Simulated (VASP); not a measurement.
# TePdO in VASP: further runs, part 2 of 2

VASP 6.6.1. The steps go on from the part before.

### Step 3. Relaxation of cell and atoms, r2SCAN

This run uses another cell than the first one.

File POSCAR:

```
TePdO
1.0
    3.2811918804      0.0000000000      0.0000000000
   -1.6405959402      2.8415955231      0.0000000000
    0.0000000000      0.0000000000     30.0351639208
Pd O Te
1 1 1
Direct
    0.3333333333      0.6666666667      0.3133900456
    0.6666666667      0.3333333333      0.3441937739
    0.6666666667      0.3333333333      0.2413624979
```

File INCAR.step1:

```
SYSTEM = TePdO
PREC = Accurate
ENCUT = 770
ISMEAR = -1
SIGMA = 0.02
LREAL = .FALSE.
LASPH = .TRUE.
NELM = 120
LDIPOL = .TRUE.
IDIPOL = 3
DIPOL = 0.5 0.5 0.300
GGA = PE
ALGO = Normal
EDIFF = 1E-5
LWAVE = .TRUE.
LCHARG = .FALSE.
GGA_COMPAT = .FALSE.
IBRION = 2
ISIF = 3
EDIFFG = -0.005
NELMIN = 4
NSW = 100
NELMDL = -8
LATTICE_CONSTRAINTS = .TRUE. .TRUE. .FALSE.
```

File INCAR.step2:

```
SYSTEM = TePdO
PREC = Accurate
ENCUT = 770
EDIFF = 1E-7
ISMEAR = -1
SIGMA = 0.02
LREAL = .FALSE.
LASPH = .TRUE.
NELM = 120
ALGO = Normal
ISIF = 3
LWAVE = .FALSE.
LCHARG = .FALSE.
LDIPOL = .TRUE.
IDIPOL = 3
DIPOL = 0.5 0.5 0.300
METAGGA = R2SCAN
LMIXTAU = .TRUE.
IBRION = 2
NSW = 80
EDIFFG = -0.005
ISTART = 1
GGA_COMPAT = .FALSE.
NELMIN = 4
LATTICE_CONSTRAINTS = .TRUE. .TRUE. .FALSE.
```

File KPOINTS:

```
Automatic mesh
0
G
  12 12 1
  0 0 0
```

Potentials or basis: VASP PAW PBE potentials, release 64 (Pd, O, Te).

Command:

```bash
$ cat potpaw_PBE.64/Pd/POTCAR potpaw_PBE.64/O/POTCAR potpaw_PBE.64/Te/POTCAR > POTCAR
$ cp INCAR.step1 INCAR
$ mpirun -np 1 vasp_std > vasp.out
$ cp INCAR.step2 INCAR
$ mpirun -np 1 vasp_std > vasp.out
```

OUTCAR:

```text
SYSTEM = TePdO
   PREC = Accurate
   ENCUT = 770
   EDIFF = 1E-7
   ISMEAR = -1
   LREAL = .FALSE.
   LASPH = .TRUE.
   NELM = 120
   ISIF = 3
   METAGGA = R2SCAN
   IBRION = 2
   NSW = 80
   EDIFFG = -0.005
   ISTART = 1
   NELMIN = 4

 ion  position               nearest neighbor table
   1  0.333  0.667  0.313-   2 2.11   2 2.11   2 2.11   3 2.88   3 2.88   3 2.88
   2  0.667  0.333  0.344-   1 2.11   1 2.11   1 2.11
   3  0.667  0.333  0.241-   1 2.88   1 2.88   1 2.88

  LATTYP: Found a hexagonal cell.
 ALAT       =     3.2811918804
 C/A-ratio  =     9.1537359032

  Lattice vectors:

 A1 = (   3.2811918804,   0.0000000000,   0.0000000000)
 A2 = (  -1.6405959402,   2.8415955231,   0.0000000000)
 A3 = (   0.0000000000,   0.0000000000,  30.0351639208)

Analysis of symmetry for initial positions (statically):
=====================================================================
 Subroutine PRICEL returns:
 Original cell was already a primitive cell.

 Routine SETGRP: Setting up the symmetry group for a
 hexagonal supercell.

 Subroutine GETGRP returns: Found  6 space group operations
 (whereof  6 operations were pure point group operations)
 out of a pool of 24 trial point group operations.

The static configuration has the point symmetry C_3v.

Analysis of symmetry for dynamics (positions and initial velocities):
=====================================================================
 Subroutine PRICEL returns:
 Original cell was already a primitive cell.

 Routine SETGRP: Setting up the symmetry group for a
 hexagonal supercell.

 Subroutine GETGRP returns: Found  6 space group operations
 (whereof  6 operations were pure point group operations)
 out of a pool of 24 trial point group operations.

The dynamic configuration has the point symmetry C_3v.

 Subroutine INISYM returns: Found  6 space group operations
[... 149 lines left out ...]
  -------------------------------------------------------------------------------------
  Total       -0.7190518     -0.7190518     -0.4854840     -0.0000000     -0.0000000      0.0000000
  in kB       -4.1138349     -4.1138349     -2.7775481     -0.0000000     -0.0000000      0.0000000
  external PRESSURE =      -3.6684060 kB  Pullay stress =       0.0000000 kB
[... 92 lines left out ...]
  FREE ENERGIE OF THE ION-ELECTRON SYSTEM (eV)
  ---------------------------------------------------
  free  energy   TOTEN  =       -53.3539931992 eV

  energy  without entropy=      -53.3464765159  energy(sigma->0) =      -53.35023486

[... ionic steps 4 to 13 ...]

--------------------------------------- Ionic step       14  -------------------------------------------

 number of electron      22.0000000 magnetization

------------------------ aborting loop because EDIFF is reached ----------------------------------------
[... 69 lines left out ...]
--------------------------------------- Ionic step       16  -------------------------------------------

 number of electron      22.0000000 magnetization

 dipolmoment           0.000000      0.000000      0.139322 electrons x Angstroem

 Free energy of the ion-electron system (eV)
  ---------------------------------------------------
  ext. energy  EPLUGINS =         0.00000000
  ---------------------------------------------------
  free energy    TOTEN  =       -53.35412170 eV

  energy without entropy =      -53.34656632  energy(sigma->0) =      -53.35034401

 E-fermi :  -3.3013     XC(G=0):  -2.4937

 val. band max:       -3.3074158006   @ k =   0.2500   0.2500   0.0000
 cond. band min:      -3.2821088509   @ k =   0.3333   0.1667   0.0000
 fundamental gap:      0.0253069497
 Fermi energy:        -3.3013422591

 k-point     1 :       0.0000    0.0000    0.0000
  band No.  band energies     occupation
      1     -22.5509      2.00000
      2     -17.5183      2.00000
      3      -9.0934      2.00000
      4      -8.8971      2.00000
      5      -8.8971      2.00000
      6      -7.7334      2.00000
      7      -6.3379      2.00000
      8      -6.3379      2.00000
      9      -3.7653      2.00000
     10      -2.6619      0.00000
     11      -2.6619      0.00000
     12      -0.1474      0.00000
     13       0.1430      0.00000
     14       0.1430      0.00000
[... 313 lines left out ...]
      4      -8.6583      2.00000
      5      -8.0599      2.00000
      6      -7.9669      2.00000
      7      -7.3546      2.00000
      8      -6.3699      2.00000
      9      -6.2170      2.00000
     10      -5.4657      2.00000
     11      -4.0411      2.00000
     12      -3.7683      2.00000
     13      -2.8084      0.00000
     14       1.6626      0.00000
     15       2.9326      0.00000

------------------------ aborting loop because EDIFF is reached ----------------------------------------

 vacuum level on the upper side and lower side of the slab       (xc-potential included)         1.353        -1.349

  FORCE on cell =-STRESS in cart. coord.  units (eV):
  Direction    XX          YY          ZZ          XY          YZ          ZX
  --------------------------------------------------------------------------------------
  -------------------------------------------------------------------------------------
  Total       -0.0000559     -0.0000559     -0.0199307     -0.0000000     -0.0000000      0.0000000
  in kB       -0.0003246     -0.0003246     -0.1156884     -0.0000000     -0.0000000      0.0000000
  external PRESSURE =      -0.0387792 kB  Pullay stress =       0.0000000 kB
[... 18 lines left out ...]
  FREE ENERGIE OF THE ION-ELECTRON SYSTEM (eV)
  ---------------------------------------------------
  free  energy   TOTEN  =       -53.3541217046 eV

  energy  without entropy=      -53.3465663164  energy(sigma->0) =      -53.35034401

 reached required accuracy - stopping structural energy minimisation

 vacuum level on the upper side and lower side of the slab         3.816         1.075
```

OUTCAR.step1:

```text
SYSTEM = TePdO
   PREC = Accurate
   ENCUT = 770
   ISMEAR = -1
   LREAL = .FALSE.
   LASPH = .TRUE.
   NELM = 120
   GGA = PE
   EDIFF = 1E-5
[... 749 lines left out ...]
  Total        0.0087725      0.0087725     -0.0208119      0.0000000     -0.0000000      0.0000000
  in kB        0.0501593      0.0501593     -0.1189977      0.0000000     -0.0000000      0.0000000
  external PRESSURE =      -0.0062264 kB  Pullay stress =       0.0000000 kB
[... 18 lines left out ...]
  FREE ENERGIE OF THE ION-ELECTRON SYSTEM (eV)
  ---------------------------------------------------
  free  energy   TOTEN  =       -12.5661032701 eV

  energy  without entropy=      -12.5569584217  energy(sigma->0) =      -12.56153085

 reached required accuracy - stopping structural energy minimisation

 vacuum level on the upper side and lower side of the slab         3.726         1.052
```

Run time: 2 h. Hardware: 1 thread of Intel Xeon 6975P-C (Granite Rapids), shared host; peak memory 0.84 GiB.

What came out:

```
Free energy                           : -53.3541 eV
Relaxed cell                          : a = 3.258 Å, b = 3.258 Å, c = 30.035 Å, α = 90.00°, β = 90.00°, γ = 120.00°
Space group after relaxing (to 0.1 Å) : P3m1 (No. 156)
Energy gained by relaxing             : 2.0 meV/atom
Ionic steps                           : 16
Band gap on the k mesh                : zero (bands 11 and 12 overlap by 1.11 eV)
```

Step by step:
```
step  energy change (eV)  largest force (eV/Å)  pressure (GPa)  volume (Å³)
   1              0.0000                0.2195           -0.37       280.04
   2             -0.0030                0.1226            0.28       273.60
   3             -0.0060                0.0316            0.00       276.25
   4             -0.0060                0.0303            0.01       276.17
   5             -0.0061                0.0177            0.00       276.26
   6             -0.0061                0.0117            0.00       276.37
   7             -0.0061                0.0118            0.01       276.38
   8             -0.0061                0.0070            0.00       276.46
   9             -0.0061                0.0055           -0.01       276.48
  10             -0.0061                0.0052           -0.01       276.43
  11             -0.0061                0.0051            0.00       276.29
  12             -0.0061                0.0052            0.00       275.99
  13             -0.0061                0.0054           -0.01       276.02
  14             -0.0061                0.0053            0.00       276.02
  15             -0.0061                0.0054           -0.01       276.02
  16             -0.0061                0.0018            0.00       276.02
```

Final structure:
```xyz
3
Lattice="3.2576 0.0000 0.0000 -1.6288 2.8211 0.0000 0.0000 0.0000 30.0352" Properties=species:S:1:pos:R:3 pbc="T T T"
Pd    0.0000    1.8807    9.4229
O     1.6288    0.9404   10.3321
Te    1.6288    0.9404    7.2450
```

Caveat: the relaxation moved the vacuum too, so the length across it says nothing of the material; the PAW data sets were made with another functional, which shifts forces and pressure a little; spin-orbit coupling is left out, which moves the levels of the heavy elements.

The gap in the log of VASP goes by the Fermi energy; the results here count the filled bands.